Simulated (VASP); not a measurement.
# MnAs (P6_3/mmc) in VASP: notebook, part 2 of 2

VASP 6.6.1.

## (3) Single point, PBEsol, collinear spin, ferromagnetic start

This run uses another cell than the first one, of 14.76 Å³/atom.

Input file INCAR:

```
SYSTEM = MnAs
PREC = Accurate
ENCUT = 520
EDIFF = 1E-7
ISMEAR = 0
SIGMA = 0.1
LREAL = .FALSE.
LASPH = .TRUE.
NELM = 150
ALGO = Normal
ISIF = 2
LWAVE = .FALSE.
LCHARG = .FALSE.
ISPIN = 2
MAGMOM = 2.75 2.75 0 0
LORBIT = 11
LMAXMIX = 4
GGA = PS
NBANDS = 30
```

Input file KPOINTS:

```
regular mesh
0
G
  12 12 8
  0 0 0
```

Input file POSCAR:

```
MnAs
1.0
    3.5747947828      0.0000000000      0.0000000000
   -1.7873973914      3.0958630952      0.0000000000
    0.0000000000      0.0000000000      5.3348979258
Mn As
2 2
Direct
    0.0000000000      0.0000000000      0.0000000000
    0.0000000000      0.0000000000      0.5000000000
    0.3333333333      0.6666666667      0.2500000000
    0.6666666667      0.3333333333      0.7500000000
```

Potentials or basis: VASP PAW PBE potentials, release 64 (Mn_pv, As).

Command:

```console
> cat potpaw_PBE.64/Mn_pv/POTCAR potpaw_PBE.64/As/POTCAR > POTCAR
> mpirun -np 1 vasp_std > vasp.out
```

OUTCAR:

```text
SYSTEM = MnAs
   PREC = Accurate
   ENCUT = 520
   EDIFF = 1E-7
   ISMEAR = 0
   LREAL = .FALSE.
   LASPH = .TRUE.
   NELM = 150
   ISIF = 2
   ISPIN = 2
   LORBIT = 11
   GGA = PS

 ion  position               nearest neighbor table
   1  0.000  0.000  0.000-   3 2.46   4 2.46   3 2.46   4 2.46   4 2.46   3 2.46   2 2.67   2 2.67

   2  0.000  0.000  0.500-   3 2.46   4 2.46   3 2.46   4 2.46   4 2.46   3 2.46   1 2.67   1 2.67

   3  0.333  0.667  0.250-   1 2.46   2 2.46   1 2.46   2 2.46   1 2.46   2 2.46
   4  0.667  0.333  0.750-   1 2.46   2 2.46   1 2.46   2 2.46   1 2.46   2 2.46

  LATTYP: Found a hexagonal cell.
 ALAT       =     3.5747947828
 C/A-ratio  =     1.4923648069

  Lattice vectors:

 A1 = (   3.5747947828,   0.0000000000,   0.0000000000)
 A2 = (  -1.7873973914,   3.0958630952,   0.0000000000)
 A3 = (   0.0000000000,   0.0000000000,   5.3348979258)

Analysis of symmetry for initial positions (statically):
=====================================================================
 Subroutine PRICEL returns:
 Original cell was already a primitive cell.

 Routine SETGRP: Setting up the symmetry group for a
 hexagonal supercell.

 Subroutine GETGRP returns: Found 24 space group operations
 (whereof 12 operations were pure point group operations)
 out of a pool of 24 trial point group operations.

The static configuration has the point symmetry D_3d.
 The point group associated with its full space group is D_6h.

Analysis of symmetry for dynamics (positions and initial velocities):
=====================================================================
 Subroutine PRICEL returns:
 Original cell was already a primitive cell.

 Routine SETGRP: Setting up the symmetry group for a
 hexagonal supercell.

 Subroutine GETGRP returns: Found 24 space group operations
 (whereof 12 operations were pure point group operations)
 out of a pool of 24 trial point group operations.

The dynamic configuration has the point symmetry D_3d.
 The point group associated with its full space group is D_6h.

Analysis of structural, dynamic, and magnetic symmetry:
[... 166 lines left out ...]

 val. band max:        8.1296060926   @ k =   0.0833   0.0833   0.2500
 cond. band min:       8.1321631610   @ k =   0.0833   0.0000   0.2500
 fundamental gap:      0.0025570684
 Fermi energy:         8.1319732983

 spin component 1

 k-point     1 :       0.0000    0.0000    0.0000
  band No.  band energies     occupation
      1     -41.1805      1.00000
      2     -41.1805      1.00000
      3     -41.1596      1.00000
      4     -41.1596      1.00000
      5     -41.0666      1.00000
      6     -40.8663      1.00000
[... 781 lines left out ...]
     29      18.6757      0.00000
     30      18.8705      0.00000

 [... further k-points ...]

 spin component 2

 k-point     1 :       0.0000    0.0000    0.0000
  band No.  band energies     occupation
      1     -38.6357      1.00000
      2     -38.5209      1.00000
      3     -38.5209      1.00000
      4     -38.4970      1.00000
      5     -38.4970      1.00000
      6     -38.4119      1.00000
[... 781 lines left out ...]
     29      18.8540      0.00000
     30      19.3061      0.00000

 [... further k-points ...]

------------------------ aborting loop because EDIFF is reached ----------------------------------------

  FORCE on cell =-STRESS in cart. coord.  units (eV):
  Direction    XX          YY          ZZ          XY          YZ          ZX
  --------------------------------------------------------------------------------------
  -------------------------------------------------------------------------------------
  Total        0.1147300      0.1147300      0.1207384      0.0000000      0.0000000      0.0000000
  in kB        3.1133556      3.1133556      3.2764010      0.0000000      0.0000000      0.0000000
  external PRESSURE =       3.1677041 kB  Pullay stress =       0.0000000 kB

 VOLUME and BASIS-vectors are now :
 -----------------------------------------------------------------------------
  energy-cutoff  :      520.00
  volume of cell :       59.04
      direct lattice vectors                 reciprocal lattice vectors
     3.574794783  0.000000000  0.000000000     0.279736338  0.161505850  0.000000000
    -1.787397391  3.095863095  0.000000000     0.000000000  0.323011700  0.000000000
     0.000000000  0.000000000  5.334897926     0.000000000  0.000000000  0.187445011

 POSITION                                       TOTAL-FORCE (eV/Angst)
 -----------------------------------------------------------------------------------
      0.00000      0.00000      0.00000        -0.000000      0.000000      0.000000
      0.00000      0.00000      2.66745        -0.000000      0.000000      0.000000
     -0.00000      2.06391      1.33372         0.000000      0.000000     -0.000000
      1.78740      1.03195      4.00117        -0.000000     -0.000000      0.000000
 -----------------------------------------------------------------------------------
    total drift:                               -0.000000      0.000000     -0.000000

  FREE ENERGIE OF THE ION-ELECTRON SYSTEM (eV)
  ---------------------------------------------------
  free  energy   TOTEN  =       -30.5364272263 eV

  energy  without entropy=      -30.5203072082  energy(sigma->0) =      -30.52836722

 total charge

# of ion       s       p       d       tot
------------------------------------------
    1        0.313   6.308   5.196  11.817
    2        0.313   6.308   5.196  11.817
    3        1.211   1.562   0.079   2.852
    4        1.211   1.562   0.079   2.852
--------------------------------------------------
tot          3.048  15.739  10.550  29.338

 magnetization (x)

# of ion       s       p       d       tot
------------------------------------------
    1        0.026   0.024   2.438   2.488
    2        0.026   0.024   2.438   2.488
    3       -0.003  -0.094   0.007  -0.091
    4       -0.003  -0.094   0.007  -0.091
--------------------------------------------------
tot          0.045  -0.142   4.890   4.793
```

OSZICAR:

```text
N       E                     dE             d eps       ncg     rms          rms(c)
DAV:   1     0.359256320455E+03    0.35926E+03   -0.19041E+04 11704   0.132E+03
DAV:   2    -0.124451616708E+02   -0.37170E+03   -0.35410E+03 11574   0.391E+02
DAV:   3    -0.331555972872E+02   -0.20710E+02   -0.20211E+02 13200   0.101E+02
DAV:   4    -0.334870919565E+02   -0.33149E+00   -0.33089E+00 12516   0.126E+01
DAV:   5    -0.334910745435E+02   -0.39826E-02   -0.39824E-02 12944   0.149E+00    0.200E+01
DAV:   6    -0.342775971917E+02   -0.78652E+00   -0.25872E+01 12396   0.571E+01    0.201E+01
DAV:   7    -0.305739583076E+02    0.37036E+01   -0.12355E+01 12384   0.394E+01    0.543E+00
DAV:   8    -0.305491023707E+02    0.24856E-01   -0.53605E-01 12354   0.424E+00    0.259E+00
DAV:   9    -0.305352707274E+02    0.13832E-01   -0.64298E-02 12992   0.234E+00    0.831E-01
DAV:  10    -0.305364988313E+02   -0.12281E-02   -0.85677E-03 12186   0.611E-01    0.406E-01
DAV:  11    -0.305364675452E+02    0.31286E-04   -0.90198E-04 13074   0.250E-01    0.149E-01
DAV:  12    -0.305364244307E+02    0.43114E-04   -0.23500E-04 12750   0.119E-01    0.459E-02
DAV:  13    -0.305364281805E+02   -0.37498E-05   -0.18163E-05 12744   0.240E-02    0.128E-02
DAV:  14    -0.305364281707E+02    0.98280E-08   -0.17864E-06 12330   0.765E-03    0.698E-03
DAV:  15    -0.305364275000E+02    0.67077E-06   -0.65898E-07 13342   0.592E-03    0.261E-03
DAV:  16    -0.305364272475E+02    0.25241E-06   -0.84233E-08  7278   0.206E-03    0.157E-03
DAV:  17    -0.305364272263E+02    0.21259E-07   -0.16736E-08  6396   0.106E-03
   1 F= -.30536427E+02 E0= -.30528367E+02  d E =-.161200E-01  mag=     4.8872
```

stdout:

```text
POSCAR found type information on POSCAR MnAs
 POSCAR found :  2 types and       4 ions
 scaLAPACK will be used
 -----------------------------------------------------------------------------
|                                                                             |
|                                                                             |
|     You enforced a specific xc type in the INCAR file but a different       |
|     I HOPE YOU KNOW WHAT YOU ARE DOING!                                     |
|                                                                             |
 -----------------------------------------------------------------------------

 LDA part: xc-table for (Slater+PW92), standard interpolation
 POSCAR, INCAR and KPOINTS ok, starting setup
 FFT: planning ... GRIDC
 FFT: planning ... GRID_SOFT
 FFT: planning ... GRID
 WAVECAR not read
 entering main loop
```

Wall time 4.8 min (1 thread of Intel Xeon Platinum 8488C (Sapphire Rapids), shared host); peak memory 0.37 GiB.

What came out:

```yaml
Free_energy: -30.5364 eV
Pressure: 0.3 GPa
Net_moment: 4.89 μB per cell
Site_moments: Mn +2.49; As -0.09 μB
Valence_electrons_inside_the_program's_atomic_spheres: Mn 11.82; As 2.85
```

Caveat: the PAW data sets were made with another functional, which shifts forces and pressure a little; the run started ferromagnetic, and an antiferromagnetic order may lie lower in energy.
